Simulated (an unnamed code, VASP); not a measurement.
# VN: VASP beside the unnamed code

INCAR

```
PREC = Accurate
ENCUT = 520
EDIFF = 1E-8
ISMEAR = -1
SIGMA = 0.08
LREAL = False
LASPH = True
NELM = 200
ALGO = Normal
ISIF = 2
LWAVE = False
LCHARG = False
ISPIN = 2
MAGMOM = 1.5 0
LORBIT = 11
LMAXMIX = 4
GGA = PE
LEFG = True
NBANDS = 20
GGA_COMPAT = False
```

KPOINTS

```
regular mesh
0
Gamma
  14 14 14
```

File POSCAR:

```
VN
1.0
    0.0000000000      2.0227200000      2.0640000000
    2.0227200000      0.0000000000      2.0640000000
    2.0227200000      2.0227200000      0.0000000000
V N
1 1
Direct
    0.0000000000      0.0000000000      0.0000000000
    0.5000000000      0.5000000000      0.5000000000
```

Input for the unnamed code:

```yaml
crystal:
  lattice:
    - [0.0, 2.02272, 2.064]
    - [2.02272, 0.0, 2.064]
    - [2.02272, 2.02272, 0.0]
  atoms:
    - { symbol: V, position: [0.0, 0.0, 0.0], spin: 1.5 }
    - { symbol: "N", position: [0.5, 0.5, 0.5] }
magnetization:
  spin_polarized: true
kpoints:
  mp_grid: { grid: [14, 14, 14] }
scf:
  occupations: { method: fermi_dirac, width: 0.08 }
hamiltonian:
  xc: pbe
  pseudopotentials: { kind: all_electron, datasets: crystal }
output:
  forces: true
  stress: true
  eigenvalues: true
  efg: { contact_densities: true }
```

Change from the starting cell: equal xx and yy strain of -2 %.

Alike in both runs: task electric field gradients; functional PBE; k mesh 14 × 14 × 14; occupations fermi-dirac, width 0.08 eV; collinear spin.

|  | VASP | unnamed code |
| --- | --- | --- |
| version | VASP 6.6.1 | unnamed code |
| potentials or method | VASP PAW PBE potentials, release 64 (V_sv, N), cutoff 520 eV | all-electron PAW with datasets made for the crystal, scalar-relativistic |

```csv
,VASP,unnamed code,unnamed code less VASP
pressure (GPa),12.3,11.3,-1.01
"traceless stress, the component that is largest in VASP (GPa)",-6.84,-6.76,+0.083
net moment per atom (μB),0.00,0.00,0.000
size of Vzz on the site where it differs most (V/Å²),16.8,16.2,-0.57
```

The unnamed code ran all-electron here, and VASP with PAW potentials. The unnamed code's warnings: seeded moment not kept.

Run times:

|  | VASP | unnamed code |
| --- | --- | --- |
| wall time | not given | 56 s |
| run on | 1 core | 1 thread |
| processor | virtual AMD Turin | Arm Neoverse V1 |
| launch command | `mpirun -np 1 vasp_std > vasp.out` | `dft run input.yaml --threads 1 --pin off --max-ram 3072MiB --backend cpu --events-out ev --progress --plain --runs-dir out` |

Each time is that of a single run on a shared host, so it is rough. A time includes anything else that the run computed. The unnamed code was a development build. These times show the scale of the cost.
